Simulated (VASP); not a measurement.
# Si32Ni (a cell with a defect) in VASP: further runs

Runs on Si32Ni (a cell with a defect). Level: LDA. Tasks: single point.

Everything below comes from runs of VASP 6.6.1. Logs are shortened: lines on timing, memory, paths and dates and some standing lists are left out, and cuts for length are marked.

## Step 1: The cell of the first run

The cell holds a defect, 33 atoms: a = 9.356 Å, b = 9.356 Å, c = 9.356 Å, α = 109.47°, β = 109.47°, γ = 109.47°.

## Step 2: Single point, LDA

Contents of INCAR:

```
ALGO = Normal
EDIFF = 1E-6
ENCUT = 520
ISIF = 2
ISMEAR = 0
LASPH = T
LCHARG = F
LREAL = Auto
LWAVE = F
NBANDS = 91
NELM = 60
PREC = Accurate
SIGMA = 0.02
```

Contents of KPOINTS:

```
Automatic mesh
0
Gamma
  2 2 2
  0.5 0.5 0.5
```

Contents of POSCAR:

```
Si32Ni
1.0
   -5.4019422872     -5.4019422872      5.4019422872
    5.4019422872     -5.4019422872     -5.4019422872
    5.4019422872      5.4019422872      5.4019422872
Si Ni
32 1
Direct
    0.2504029899      0.7505074628      0.7502502405
    0.0001379134      0.7476897725      0.0000248059
    0.5000077484      0.5001561210      0.7496563800
    0.2521519904      0.5017544350     -0.0000236952
   -0.0000231398      0.5017416618      0.2521369958
    0.7503345620      0.7504890435      0.2503441222
    0.4960519490      0.7454177194      0.4959872501
   -0.0000888569     -0.0026964375      0.7497790211
    0.7478149127      0.2496102195      0.7478223175
    0.5039676204      0.2494112170      0.0000055536
    0.2501191105      0.2475138439      0.2501975083
    0.0000703451      0.2494277851      0.5040080688
    0.7496637847      0.5001561210      0.4999377736
    0.7497696726     -0.0027085628      0.0000035173
    0.5001464948      0.0002459301      0.2497416537
    0.2497215683      0.0002151078      0.5000696706
    0.2499835112      0.7512784817      0.5008801198
    0.0000516481      0.7483809128      0.7503237326
    0.4984479391      0.4982780927      0.4984252620
    0.2510269321      0.5013409726      0.7500019039
   -0.0000585900      0.4963389754     -0.0000264720
    0.7504282320      0.7483632340      0.0000049982
    0.5009879514      0.7513056942      0.2499625002
    0.0000100890     -0.0001576285      0.5015518227
    0.7491051894      0.2503908646      0.4990849322
    0.4990360609      0.2503493981      0.7490522454
    0.2579607345      0.2542083804     -0.0000055536
   -0.0000716409      0.2542279104      0.2579732300
    0.7499921851      0.5012970069      0.2509462204
    0.7419355459     -0.0037366190      0.7420131106
    0.5015220186     -0.0001560550     -0.0000018512
    0.2497469296     -0.0019230120      0.2497002797
   -0.0000435029      0.1681513707     -0.0000218440
```

Potentials or basis: VASP PAW LDA potentials, release 64 (Si, Ni).

On the command line:

```console
$ cat potpaw_LDA.64/Si/POTCAR potpaw_LDA.64/Ni/POTCAR > POTCAR
$ mpirun -np 1 vasp_std > vasp.out
```

OUTCAR:

```text
EDIFF = 1E-6
   ENCUT = 520
   ISIF = 2
   ISMEAR = 0
   LASPH = T
   LREAL = Auto
   NELM = 60
   PREC = Accurate

 ion  position               nearest neighbor table
   1  0.250  0.751  0.750-  20 2.33  17 2.33  18 2.34  31 2.34
   2  0.000  0.748  0.000-  32 2.34  18 2.34  22 2.34  21 2.35
   3  0.500  0.500  0.750-  26 2.33  20 2.33  22 2.34  19 2.34
   4  0.252  0.502  1.000-  23 2.33  20 2.33  27 2.33  21 2.34
   5  1.000  0.502  0.252-  17 2.33  29 2.33  28 2.33  21 2.34
   6  0.750  0.750  0.250-  29 2.33  23 2.33  22 2.34  24 2.34
   7  0.496  0.745  0.496-  30 2.32  19 2.33  23 2.34  17 2.34
   8  1.000  0.997  0.750-  24 2.33  18 2.33  33 2.35  30 2.39  27 2.39
   9  0.748  0.250  0.748-  25 2.33  26 2.33  30 2.33  21 2.34
  10  0.504  0.249  0.000-  27 2.32  31 2.33  29 2.34  26 2.34
  11  0.250  0.248  0.250-  19 2.33  32 2.33  33 2.35  28 2.39  27 2.39
  12  0.000  0.249  0.504-  28 2.32  24 2.33  20 2.34  25 2.34
  13  0.750  0.500  0.500-  25 2.33  29 2.33  18 2.34  19 2.34
  14  0.750  0.997  0.000-  31 2.33  22 2.33  33 2.35  28 2.39  30 2.39
  15  0.500  0.000  0.250-  23 2.33  25 2.33  32 2.34  31 2.34
  16  0.250  0.000  0.500-  17 2.33  26 2.33  32 2.34  24 2.34
  17  0.250  0.751  0.501-  16 2.33   5 2.33   1 2.33   7 2.34
  18  0.000  0.748  0.750-   8 2.33  13 2.34   1 2.34   2 2.34
  19  0.498  0.498  0.498-   7 2.33  11 2.33   3 2.34  13 2.34
  20  0.251  0.501  0.750-   1 2.33   4 2.33   3 2.33  12 2.34
  21  1.000  0.496  1.000-   9 2.34   5 2.34   4 2.34   2 2.35  33 3.07
  22  0.750  0.748  0.000-  14 2.33   3 2.34   6 2.34   2 2.34
  23  0.501  0.751  0.250-  15 2.33   4 2.33   6 2.33   7 2.34
  24  0.000  1.000  0.502-  12 2.33   8 2.33   6 2.34  16 2.34
  25  0.749  0.250  0.499-  13 2.33   9 2.33  15 2.33  12 2.34
  26  0.499  0.250  0.749-   3 2.33   9 2.33  16 2.33  10 2.34
  27  0.258  0.254  1.000-  33 2.28  10 2.32   4 2.33  11 2.39   8 2.39
  28  1.000  0.254  0.258-  33 2.28  12 2.32   5 2.33  11 2.39  14 2.39
  29  0.750  0.501  0.251-   6 2.33   5 2.33  13 2.33  10 2.34
  30  0.742  0.996  0.742-  33 2.28   7 2.32   9 2.33  14 2.39   8 2.39
  31  0.502  1.000  1.000-  10 2.33  14 2.33   1 2.34  15 2.34
  32  0.250  0.998  0.250-  11 2.33  15 2.34  16 2.34   2 2.34
  33  1.000  0.168  1.000-  30 2.28  27 2.28  28 2.28   8 2.35  11 2.35  14 2.35  21 3.07

  LATTYP: Found a body centered cubic cell.
 ALAT       =    10.8038845744

  Lattice vectors:

 A1 = (  -5.4019422872,  -5.4019422872,   5.4019422872)
 A2 = (   5.4019422872,  -5.4019422872,  -5.4019422872)
 A3 = (   5.4019422872,   5.4019422872,   5.4019422872)

Analysis of symmetry for initial positions (statically):
=====================================================================
 Subroutine PRICEL returns:
 Original cell was already a primitive cell.

 Routine SETGRP: Setting up the symmetry group for a
 body centered cubic supercell.

 Subroutine GETGRP returns: Found  1 space group operations
 (whereof  1 operations were pure point group operations)
 out of a pool of 48 trial point group operations.

The static configuration has the point symmetry C_1 .

Analysis of symmetry for dynamics (positions and initial velocities):
=====================================================================
 Subroutine PRICEL returns:
 Original cell was already a primitive cell.

 Routine SETGRP: Setting up the symmetry group for a
 body centered cubic supercell.

 Subroutine GETGRP returns: Found  1 space group operations
 (whereof  1 operations were pure point group operations)
 out of a pool of 48 trial point group operations.

The dynamic configuration has the point symmetry C_1 .

 Subroutine INISYM returns: Found  1 space group operations
 (whereof  1 operations are pure point group operations),
 and found     1 'primitive' translations

----------------------------------------------------------------------------------------

                                     Primitive cell

  volume of cell :     630.5359

  direct lattice vectors                    reciprocal lattice vectors
    -5.401942287 -5.401942287  5.401942287     0.000000000 -0.092559301  0.092559301
     5.401942287 -5.401942287 -5.401942287     0.092559301 -0.092559301  0.000000000
     5.401942287  5.401942287  5.401942287     0.092559301  0.000000000  0.092559301

  length of vectors
     9.356438501  9.356438501  9.356438501     0.130898618  0.130898618  0.130898618

  position of ions in fractional coordinates (direct lattice)
     0.250402990  0.750507463  0.750250241
     0.000137913  0.747689773  0.000024806
     0.500007748  0.500156121  0.749656380
     0.252151990  0.501754435  0.999976305
     0.999976860  0.501741662  0.252136996
     0.750334562  0.750489043  0.250344122
[... 25 lines left out ...]
     0.249746930  0.998076988  0.249700280
     0.999956497  0.168151371  0.999978156

  ion indices of the primitive-cell ions
   primitive index   ion index
                 1           1
                 2           2
                 3           3
                 4           4
                 5           5
                 6           6
[... 25 lines left out ...]
                32          32
                33          33

----------------------------------------------------------------------------------------

 KPOINTS: Automatic mesh

Automatic generation of k-mesh.
 Grid dimensions read from file:
 generate k-points for:    2    2    2

 Generating k-lattice:

  Cartesian coordinates                     Fractional coordinates (reciprocal lattice)
     0.000000000 -0.046279650  0.046279650     0.500000000  0.000000000  0.000000000
     0.046279650 -0.046279650  0.000000000     0.000000000  0.500000000  0.000000000
     0.046279650  0.000000000  0.046279650     0.000000000  0.000000000  0.500000000

  Length of vectors
     0.065449309  0.065449309  0.065449309

  Shift w.r.t. Gamma in fractional coordinates (k-lattice)
     0.500000000  0.500000000  0.500000000

 Subroutine IBZKPT returns following result:
 ===========================================

 Found      4 irreducible k-points:

 Following reciprocal coordinates:
            Coordinates               Weight
  0.250000  0.250000  0.250000      2.000000
 -0.250000  0.250000  0.250000      2.000000
  0.250000 -0.250000  0.250000      2.000000
  0.250000  0.250000 -0.250000      2.000000
   k-points           NKPTS =      4   k-points in BZ     NKDIM =      4   number of bands    NBANDS=     91
   number of dos      NEDOS =    301   number of ions     NIONS =     33
   total plane-waves  NPLWV = 343000
   dimension x,y,z NGX =    70 NGY =   70 NGZ =   70
   dimension x,y,z NGXF=   140 NGYF=  140 NGZF=  140
   ions per type =              32   1
   NGX,Y,Z   is equivalent  to a cutoff of  12.44, 12.44, 12.44 a.u.
   NGXF,Y,Z  is equivalent  to a cutoff of  24.88, 24.88, 24.88 a.u.
 SYSTEM =  unknown system
   PREC   = accura    normal or accurate (medium, high low for compatibility)
   ISTART =      0    job   : 0-new  1-cont  2-samecut
   ICHARG =      2    charge: 1-file 2-atom 10-const
   ISPIN  =      1    spin polarized calculation?
   LNONCOLLINEAR =      F non collinear calculations
   LSORBIT =      F    spin-orbit coupling
   LASPH  =      T    aspherical Exc in radial PAW
   ENCUT  =  520.0 eV  38.22 Ry    6.18 a.u.  17.40 17.40 17.40*2*pi/ulx,y,z
   NELM   =     60;   NELMIN=  2; NELMDL= -5     # of ELM steps
   EDIFF  = 0.1E-05   stopping-criterion for ELM
   LREAL  =      T    real-space projection
   EDIFFG = 0.1E-04   stopping-criterion for IOM
   NSW    =      0    number of steps for IOM
   IBRION =     -1    ionic relax: 0-MD 1-quasi-New 2-CG
   NFREE  =      0    steps in history (QN), initial steepest desc. (CG)
   ISIF   =      2    stress and relaxation
   ISYM   =      2    0-nonsym 1-usesym 2-fastsym
   POTIM  = 0.5000    time-step for ionic-motion
   TEBEG  =    0.0;   TEEND  =   0.0 temperature during run
   PSTRESS=    0.0 pullay stress
   NELECT =     138.0000    total number of electrons
   NUPDOWN=      -1.0000    fix difference up-down
   EMIN   =  10.00;   EMAX   =-10.00  energy-range for DOS
   EFERMI =   0.00;   METHOD = LEGACY
   ISMEAR =     0;   SIGMA  =   0.02  broadening in eV -4-tet -1-fermi 0-gaus
   EFERMI_NEDOS =   21; number of points for ismear=-14 and -15
   IALGO  =     38    algorithm
   IMIX   =      4    mixing-type and parameters
     AMIX     =   0.40;   BMIX     =  1.00
     AMIX_MAG =   1.60;   BMIX_MAG =  1.00
  volume/ion in A,a.u.               =      19.11       128.94
  Fermi-wavevector in a.u.,A,eV,Ry     =   0.986578  1.864361 13.243032  0.973335
  Thomas-Fermi vector in A             =   2.117969
   LORBIT       =      0    0 simple, 1 ext, 2 COOP (PROOUT), +10 PAW based schemes
   GGA     = CA    functional components
   LHFCALC =     F    Hartree Fock is set to
   AEXX    =    0.0000 exact exchange contribution
   IVDW    =     0    specifies the selected vdW correction
   LEPSILON=     F    determine dielectric tensor
   LRPA    =     F    only Hartree local field effects (RPA)
 non-spin polarized calculation
 Gauss-broadening in eV      SIGMA  =   0.02
  energy-cutoff  :      520.00
  volume of cell :      630.54
 maximum number of plane-waves:     17028
 NGX is ok and might be reduce to    70

 number of electron     137.9999992 magnetization

 Free energy of the ion-electron system (eV)
  ---------------------------------------------------
  ext. energy  EPLUGINS =         0.00000000
  ---------------------------------------------------
  free energy    TOTEN  =      -196.80109689 eV

  energy without entropy =     -196.80109689  energy(sigma->0) =     -196.80109689

 E-fermi :   5.9632     XC(G=0):  -9.7968

 val. band max:        5.8396642319   @ k =   0.2500   0.2500   0.2500
 cond. band min:       6.6026144180   @ k =   0.2500  -0.2500   0.2500
 fundamental gap:      0.7629501862
 Fermi energy:         5.9631540679

 k-point     1 :       0.2500    0.2500    0.2500
  band No.  band energies     occupation
      1      -5.3733      2.00000
      2      -5.1552      2.00000
      3      -5.1552      2.00000
      4      -5.1278      2.00000
      5      -3.4450      2.00000
      6      -3.3256      2.00000
[... 73 lines left out ...]
     80       7.6869      0.00000
     81       7.6874      0.00000

 k-point     2 :      -0.2500    0.2500    0.2500
  band No.  band energies     occupation
      1      -5.7520      2.00000
      2      -4.8059      2.00000
      3      -4.6448      2.00000
      4      -4.6073      2.00000
      5      -4.5936      2.00000
      6      -3.8424      2.00000
[... 73 lines left out ...]
     80       8.4427      0.00000
     81       8.4946      0.00000

 k-point     3 :       0.2500   -0.2500    0.2500
  band No.  band energies     occupation
      1      -5.7520      2.00000
      2      -4.8059      2.00000
      3      -4.6449      2.00000
      4      -4.6071      2.00000
      5      -4.5936      2.00000
      6      -3.8424      2.00000
[... 73 lines left out ...]
     80       8.4427      0.00000
     81       8.4946      0.00000

 k-point     4 :       0.2500    0.2500   -0.2500
  band No.  band energies     occupation
      1      -5.7521      2.00000
      2      -4.8055      2.00000
      3      -4.6449      2.00000
      4      -4.6076      2.00000
      5      -4.5937      2.00000
      6      -3.8421      2.00000
[... 73 lines left out ...]
     80       8.4425      0.00000
     81       8.4947      0.00000
 [bands above 81 left out]

------------------------ aborting loop because EDIFF is reached ----------------------------------------

  FORCE on cell =-STRESS in cart. coord.  units (eV):
  Direction    XX          YY          ZZ          XY          YZ          ZX
  --------------------------------------------------------------------------------------
  -------------------------------------------------------------------------------------
  Total        2.3809585      2.3800827      2.3808183     -0.4807248      0.4752442     -0.4670947
  in kB        6.0499612      6.0477358      6.0496050     -1.2215109      1.2075847     -1.1868771
  external PRESSURE =       6.0491007 kB  Pullay stress =       0.0000000 kB

 VOLUME and BASIS-vectors are now :
 -----------------------------------------------------------------------------
  energy-cutoff  :      520.00
  volume of cell :      630.54
      direct lattice vectors                 reciprocal lattice vectors
    -5.401942287 -5.401942287  5.401942287     0.000000000 -0.092559301  0.092559301
     5.401942287 -5.401942287 -5.401942287     0.092559301 -0.092559301  0.000000000
     5.401942287  5.401942287  5.401942287     0.092559301  0.000000000  0.092559301

 POSITION                                       TOTAL-FORCE (eV/Angst)
 -----------------------------------------------------------------------------------
      6.75434     -1.35405      1.35127         0.000433      0.001792      0.000902
      4.03837     -4.03959     -4.03810         0.002448      0.003134     -0.004366
      4.05040     -1.35323      4.04880        -0.001782      0.000008     -0.001175
      6.75015      1.32926      4.05348        -0.001079      0.002308      0.001354
     -1.32941     -6.75017      4.05347        -0.000291      0.001308      0.000242
      1.35318     -6.75502      1.35151         0.000383     -0.000326      0.000878
[... 25 lines left out ...]
      5.39130     -5.39181     -2.69357         0.006361     -0.004483      0.001741
      0.90846     -0.90823      9.89519         0.011942     -0.010909     -0.011499
 -----------------------------------------------------------------------------------
    total drift:                                0.000452      0.003508     -0.002413

  FREE ENERGIE OF THE ION-ELECTRON SYSTEM (eV)
  ---------------------------------------------------
  free  energy   TOTEN  =      -196.8010968894 eV

  energy  without entropy=     -196.8010968894  energy(sigma->0) =     -196.80109689
```

Run time: 7.8 min. Hardware: 1 thread of Intel Xeon 6975P-C (Granite Rapids), shared host; peak memory 0.59 GiB.

Results:

```yaml
Free_energy: -196.8011 eV
Pressure: 0.6 GPa
Largest_force: 0.020 eV/Å
Band_gap_on_the_k_mesh: 0.76 eV
```

Forces in eV/Å, atoms in the order of the input:
```
Si   0.000  0.002  0.001
Si   0.002  0.003 -0.004
Si  -0.002  0.000 -0.001
Si  -0.001  0.002  0.001
Si   0.000  0.001  0.000
Si   0.000  0.000  0.001
Si   0.003 -0.001  0.002
Si  -0.002 -0.004  0.000
Si  -0.001  0.002  0.001
Si   0.002  0.005 -0.002
Si   0.000 -0.005  0.002
Si  -0.003 -0.001 -0.004
Si   0.000  0.003  0.001
Si   0.002  0.000 -0.003
Si  -0.002  0.002  0.000
Si  -0.001  0.003  0.000
Si  -0.001  0.002 -0.002
Si  -0.002 -0.005 -0.006
Si  -0.001  0.001  0.006
Si   0.006  0.002  0.005
Si  -0.005 -0.002  0.007
Si   0.006  0.001 -0.006
Si  -0.004  0.002 -0.005
Si  -0.005  0.002  0.002
Si   0.003  0.003  0.001
Si  -0.005 -0.005  0.001
Si  -0.002 -0.003  0.001
Si   0.000  0.003  0.004
Si  -0.001 -0.005  0.005
Si  -0.004  0.003  0.001
Si  -0.002  0.003  0.002
Si   0.006 -0.004  0.002
Ni   0.012 -0.011 -0.011
```

Levels at points of the mesh, in eV from the valence-band top:
```tsv
k point	band 67	band 68	band 69	band 70	band 71	band 72
(0.25, 0.25, 0.25)	-0.35	0.00	0.00	1.23	1.49	1.63
```

Spin polarisation is off, so any magnetic state and its effect on volume and gap are missing.

## Step 3: Single point, LDA

Contents of INCAR:

```
PREC = Accurate
ENCUT = 520
EDIFF = 1E-7
ISMEAR = 0
SIGMA = 0.02
LREAL = Auto
LASPH = T
NELM = 60
ALGO = Normal
ISIF = 2
LWAVE = F
LCHARG = F
NBANDS = 91
```

KPOINTS is that of step 2.

Contents of POSCAR:

```
Si32Ni
1.0
   -5.4019422872     -5.4019422872      5.4019422872
    5.4019422872     -5.4019422872     -5.4019422872
    5.4019422872      5.4019422872      5.4019422872
Si Ni
32 1
Direct
    0.2502409186      0.7497109900      0.7497652297
    0.0000199928      0.7499350761     -0.0000037024
    0.4995576325      0.4994840479      0.7497598613
    0.2513842110      0.5022523114     -0.0000088857
    0.0000038875      0.5022524040      0.2513619043
    0.7497877216      0.7497134891      0.2502270347
    0.4976252720      0.7473581326      0.4976050015
    0.0000027768     -0.0042636516      0.7462295570
    0.7486265652      0.2508758754      0.7486141623
    0.5023927239      0.2497455412     -0.0000052759
    0.2537657619      0.2494995186      0.2537598381
    0.0000147169      0.2497472998      0.5023865224
    0.7497766145      0.4994790497      0.4995366216
    0.7462408493     -0.0042656879     -0.0000024065
    0.5004656393     -0.0000627552      0.2502150945
    0.2502295338     -0.0000664576      0.5004506447
    0.2500110938      0.7508352153      0.5007467419
    0.0000107369      0.7476938452      0.7491386958
    0.5005628265      0.5007101809      0.5005447775
    0.2507713759      0.5008421705      0.7499919075
    0.0000045354      0.4988470548     -0.0000145318
    0.7491636868      0.7476907907     -0.0000041652
    0.5007694189      0.7508416944      0.2499936001
    0.0000066643      0.0001551294      0.4994398045
    0.7492549503      0.2500802356      0.4992341378
    0.4992464482      0.2500835678      0.7492383822
    0.2563323387      0.2545650114     -0.0000042577
    0.0000008330      0.2545653817      0.2563194730
    0.7500038476      0.5008379128      0.2507481435
    0.7436760310     -0.0017585342      0.7436716807
    0.4994455432      0.0001542964     -0.0000106443
    0.2508669897     -0.0014500340      0.2508525504
    0.0000093485      0.1395339787     -0.0000107369
```

Potentials or basis: VASP PAW LDA potentials, release 64 (Si, Ni).

On the command line:

```console
$ cat potpaw_LDA.64/Si/POTCAR potpaw_LDA.64/Ni/POTCAR > POTCAR
$ mpirun -np 1 vasp_std > vasp.out
```

Run time: 13 min. Hardware: 1 thread of Oxide Virtual Turin-like, shared host; peak memory 0.55 GiB.

It converged, with:

* Free energy: -196.7830 eV
* Pressure: 0.8 GPa
* Largest force: 0.067 eV/Å
* Band gap on the k mesh: 0.71 eV

Forces on the atoms (eV/Å):
```
Si   0.001 -0.001  0.003
Si  -0.002  0.002  0.001
Si  -0.003 -0.001 -0.001
Si   0.001  0.001  0.000
Si  -0.001  0.000  0.000
Si   0.001 -0.001  0.002
Si  -0.004  0.003  0.000
Si  -0.009 -0.003 -0.003
Si   0.001  0.000  0.001
Si  -0.004  0.000  0.003
Si   0.003 -0.003  0.009
Si   0.000  0.003  0.004
Si   0.001  0.003 -0.001
Si   0.002  0.009 -0.002
Si  -0.003 -0.001 -0.001
Si   0.001  0.003 -0.001
Si  -0.002  0.000  0.002
Si   0.001  0.002  0.002
Si  -0.004  0.004 -0.003
Si  -0.002  0.002  0.000
Si  -0.001  0.000  0.001
Si  -0.002 -0.001  0.002
Si   0.000  0.002  0.001
Si   0.003  0.004  0.004
Si  -0.001  0.000  0.002
Si   0.000  0.002  0.002
Si  -0.010 -0.013  0.010
Si   0.013  0.010  0.010
Si  -0.002  0.002  0.001
Si  -0.010  0.010 -0.013
Si  -0.004 -0.003  0.004
Si  -0.002  0.002 -0.001
Ni   0.039 -0.038 -0.039
```

Stress tensor (GPa, compression positive):
```
 0.82 -0.16 -0.16
-0.16  0.82  0.16
-0.16  0.16  0.82
```

Levels at points of the mesh, in eV from the valence-band top:
| k point | band 65 | band 66 | band 67 | band 68 | band 69 | band 70 | band 71 | band 72 | band 73 | band 74 |
| --- | --- | --- | --- | --- | --- | --- | --- | --- | --- | --- |
| (0.25, 0.25, 0.25) | -0.50 | -0.50 | -0.35 | 0.00 | 0.00 | 1.27 | 1.39 | 1.60 | 1.60 | 1.64 |

(Continued in part 2 of 2.)
